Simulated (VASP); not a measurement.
Wanted: the native input for a VASP 6.6.1 run.

```
Task                   : single point
Functional             : PBEsol
Dispersion             : D4
Potentials or basis    : VASP PAW PBE potentials, release 64 (S, W_sv)
Cutoff                 : 400 eV
k mesh                 : 12 × 12 × 1
Occupations            : gaussian, width 0.03 eV
Spin                   : no spin polarisation
Dipole correction      : yes
Further INCAR settings : ALGO = Normal; EDIFF = 1e-06; NBANDS = 20; NELMDL = -8
```

The structure of WS2 lies in POSCAR:

```
WS2
1.0
    3.1305361582      0.0000000000      0.0000000000
   -1.5652680791      2.7111238404      0.0000000000
    0.0000000000      0.0000000000     30.0800000023
S W
2 1
Direct
    0.6666666667      0.3333333333      0.2326986501
    0.6666666667      0.3333333333      0.3371151797
    0.3333333333      0.6666666667      0.2849069149
```

These files were run (other wordings do the same):

INCAR

```
ALGO = Normal ; DIPOL = 0.5 0.5 0.285
EDIFF = 1E-6 ; ENCUT = 400
GGA = PS ; GGA_COMPAT = F
IDIPOL = 3 ; ISIF = 2
ISMEAR = 0 ; IVDW = 13
LASPH = T ; LCHARG = T
LDIPOL = T ; LELF = T
LREAL = F ; LVACPOTAV = T
LVHAR = T ; LWAVE = F
NBANDS = 20 ; NELM = 120
NELMDL = -8 ; PREC = Accurate
SIGMA = 0.03
```

KPOINTS

```
k-points
0
Gamma
  12 12 1
```

Potentials or basis: VASP PAW PBE potentials, release 64 (S, W_sv).

Launch:

```console
$ cat potpaw_PBE.64/S/POTCAR potpaw_PBE.64/W_sv/POTCAR > POTCAR
$ mpirun -np 1 vasp_std > vasp.out
```

It gave:

```yaml
Largest_force: 0.019 eV/Å
Band_gap_on_the_k_mesh: 2.00 eV (least direct gap 2.01 eV)
Dispersion_energy_per_atom: -0.175 eV
```

Caveat: the PAW data sets were made with another functional, which shifts forces and pressure a little; spin-orbit coupling is left out, which moves the levels of the heavy elements.

Run time: 2.2 min on 1 thread of Intel(R) Xeon(R) Processor (Emerald Rapids), with other jobs on the host, peak memory 0.27 GiB.
